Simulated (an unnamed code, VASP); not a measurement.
**SnTe in VASP and in the unnamed code**

```
Sn Te
1.0
     0.00000    3.15650    3.15650
     3.15650    0.00000    3.15650
     3.15650    3.15650    0.00000
Sn Te
1 1
Direct
  0.50000 0.50000 0.50000
  0.00000 0.00000 0.00000
```

Alike in both runs: task single point; functional r2SCANh; k mesh 6 × 6 × 6; occupations gaussian, width 0.05 eV; no spin polarisation.

```csv
,VASP,unnamed code
version,VASP 6.6.1,unnamed code
potentials or method,"VASP PAW PBE potentials, release 64 (Sn_d, Te)","scalar-relativistic, plane waves, PAW"
plane-wave cutoff (eV),520,500
valence electrons in the cell,20,30
```

|  | VASP | unnamed code | unnamed code less VASP |
| --- | --- | --- | --- |
| gap on the k mesh at the Fermi level (eV) | 0.31 | 0.31 | -0.001 |
| least direct gap on the mesh (eV) | 0.31 | 0.31 | -0.001 |
| pressure (GPa) | 1.2 | 1.3 | +0.10 |

VASP's potentials were made for PBE, not for r2SCANh. With one functional, cell and mesh, what is left measures potentials, basis and numerics. VASP's potentials hold 20 valence electrons a cell and the unnamed code's 30, so a difference there can come from the potentials and not from the codes. The unnamed code's warnings: stress exchange threshold loose, stress scf threshold loose.

Neither program's run includes spin-orbit coupling.

Time and hardware:

|  | VASP | unnamed code |
| --- | --- | --- |
| wall time | not given | 31 s |
| run on | 1 core | 4 threads |
| processor | Intel Xeon Platinum 8488C (Sapphire Rapids) | Arm Neoverse V1 |
| launch command | `mpirun -np 1 vasp_std > vasp.out` | `dft run input.yaml --threads 4 --pin off --max-ram 8192MiB --backend cpu --events-out ev --progress --plain --runs-dir out` |

Each run was timed once on a shared host, so it is rough. A run may also have computed things that aren't shown. The unnamed code was a development build.
